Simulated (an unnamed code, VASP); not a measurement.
## MnS: VASP beside the unnamed code

```xyz
2
Lattice="0.0000 2.4735 2.4735 2.4735 0.0000 2.4735 2.4735 2.4735 0.0000" Properties=species:S:1:pos:R:3 pbc="T T T"
Mn    0.0000    0.0000    0.0000
S     3.7102    3.7102    3.7102
```

Alike in both runs: task relaxation of cell and atoms; functional PBEsol; k mesh 9 × 9 × 9; occupations fermi-dirac, width 0.05 eV; collinear spin; Hubbard terms Mn d U = 5.0 eV.

|  | VASP | unnamed code |
| --- | --- | --- |
| version | VASP 6.6.1 | unnamed code |
| potentials or method | VASP PAW PBE potentials, release 64 (Mn_pv, S) | unnamed-code PAW |
| plane-wave cutoff (eV) | 600 | 420 |
| valence electrons in the cell | 19 | 21 |

The unnamed code gave:

* gap on the k mesh at the Fermi level, each at its own relaxed structure (eV): 1.16
* net moment per atom (μB): 2.50
* size of the moment on the site where the two differ most (μB): 4.41
* relaxed volume (Å³/atom): 23.00
* relaxed length of the cell vector where the two differ most in proportion (Å): 4.022

Question: Estimate VASP's values.

Answer: gap on the k mesh at the Fermi level, each at its own relaxed structure (eV): 1.26; net moment per atom (μB): 2.50; size of the moment on the site where the two differ most (μB): 4.62; relaxed volume (Å³/atom): 22.94; relaxed length of the cell vector where the two differ most in proportion (Å): 4.018.

VASP's potentials were made for PBE, not for PBEsol. Site moments also hang on the region over which each program counts them. The programs project onto different local orbitals, so the same U acts differently, and such runs can settle in different states. VASP's potentials hold 19 valence electrons a cell and the unnamed code's 21, so a difference there can come from the potentials and not from the codes.

Noted on VASP's run: the volume moved by over 15 %. Noted on the unnamed code's run: the magnetic or orbital state may not be the lowest; the volume moved by over 15 %; odd divisions of the mesh miss points on the zone boundary, where band edges often lie, so the gap on the mesh can be too wide; the plane-wave basis is chosen anew once the cell has moved, so the energies of steps on either side of that aren't comparable.

Run times:

|  | VASP | unnamed code |
| --- | --- | --- |
| wall time | not given | 32 s |
| run on | 1 core | 2 threads |
| processor | virtual AMD Turin | Arm Neoverse V1 |
| launch command | `mpirun -np 1 vasp_std > vasp.out` | `dft run input.yaml --threads 2 --pin off --max-ram 5632MiB --backend cpu --events-out ev --progress --plain --runs-dir out` |

Each time is that of a single run on a shared host, so it is rough. The unnamed code's time covers its whole relaxation, of 11 steps. The unnamed code was a development build. These times show the scale of the cost.
